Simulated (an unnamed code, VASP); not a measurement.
This is a calculation of PbSe for VASP 6.6.1.

POSCAR

```
PbSe
1.0
    0.0000000000      3.1009263293      3.1009263293
    3.1009263293      0.0000000000      3.1009263293
    3.1009263293      3.1009263293      0.0000000000
Pb Se
1 1
Direct
    0.0000000000      0.0000000000      0.0000000000
    0.5000000000      0.5000000000      0.5000000000
```

Contents of INCAR.step1:

```
  PREC = Accurate
  ENCUT = 520
  EDIFF = 1E-5
  ISMEAR = -1
  SIGMA = 0.05
  LREAL = False
  LASPH = True
  NELM = 80
  ALGO = Normal
  ISIF = 2
  LWAVE = True
  NBANDS = 17
  GGA = PE
```

Contents of INCAR.step2:

```
  PREC = Accurate
  ENCUT = 520
  EDIFF = 1E-6
  ISMEAR = -1
  SIGMA = 0.05
  LREAL = False
  LASPH = True
  NELM = 80
  ALGO = Normal
  ISIF = 2
  LWAVE = False
  LCHARG = True
  GGA = B5
  LHFCALC = True
  AEXX = 0.2
  AGGAX = 0.72
  AGGAC = 0.81
  ALDAC = 0.19
  PRECFOCK = Normal
  LELF = True
  LVHAR = True
  NBANDS = 17
  ISTART = 1
```

Contents of KPOINTS:

```
Automatic mesh
0
Gamma
  4 4 4
```

Potentials or basis: VASP PAW PBE potentials, release 64 (Pb_d, Se).

Launch:

```console
$ cat potpaw_PBE.64/Pb_d/POTCAR potpaw_PBE.64/Se/POTCAR > POTCAR
$ cp INCAR.step1 INCAR
$ mpirun -np 1 vasp_std > vasp.out
$ cp INCAR.step2 INCAR
$ mpirun -np 1 vasp_std > vasp.out
```

Question: Translate it to the unnamed code. Potentials there: unnamed-code PAW.

Answer: As run (the cutoff follows the program's own potentials):

input.yaml

```yaml
crystal:
  lattice:
    - [0.0, 3.1009263293, 3.1009263293]
    - [3.1009263293, 0.0, 3.1009263293]
    - [3.1009263293, 3.1009263293, 0.0]
  atoms:
    - { symbol: Pb, position: [0.0, 0.0, 0.0] }
    - { symbol: Se, position: [0.5, 0.5, 0.5] }
hamiltonian:
  xc: b3lyp5
  pseudopotentials: { kind: paw }
kpoints:
  mp_grid: { grid: [4, 4, 4] }
scf:
  occupations: { method: fermi_dirac, width: 0.05 }
output:
  forces: true
  stress: true
  eigenvalues: true
```

Potentials or basis: unnamed-code PAW.

The run is started by

```bash
$ dft run input.yaml --threads 2 --pin off --max-ram 5632MiB --backend cpu --events-out ev --progress --plain --runs-dir out
```

Both were run:

|  | VASP | unnamed code | unnamed code less VASP |
| --- | --- | --- | --- |
| gap on the k mesh at the Fermi level (eV) | 1.38 | 1.34 | -0.042 |
| least direct gap on the mesh (eV) | 1.38 | 1.34 | -0.042 |
| pressure (GPa) | 2.3 | 2.3 | +0.02 |

VASP's potentials were made for PBE, not for B3LYP5. With one functional, cell and mesh, what is left measures potentials, basis and numerics. VASP's potentials hold 20 valence electrons a cell and the unnamed code's 30, so a difference there can come from the potentials and not from the codes.

The k mesh is coarse, so the values compare programs but aren't converged. Spin-orbit coupling is off throughout.

Cost of the runs:

|  | VASP | unnamed code |
| --- | --- | --- |
| wall time | not given | 12 s |
| run on | 1 core | 2 threads |
| processor | AMD EPYC 7R43 (Zen 3) | Arm Neoverse V1 |
| launch command | `mpirun -np 1 vasp_std > vasp.out` | `dft run input.yaml --threads 2 --pin off --max-ram 5632MiB --backend cpu --events-out ev --progress --plain --runs-dir out` |

Each time is that of a single run on a shared host, so it is rough. A run may also have computed things that aren't shown. The unnamed code was a development build. These times show the scale of the cost.
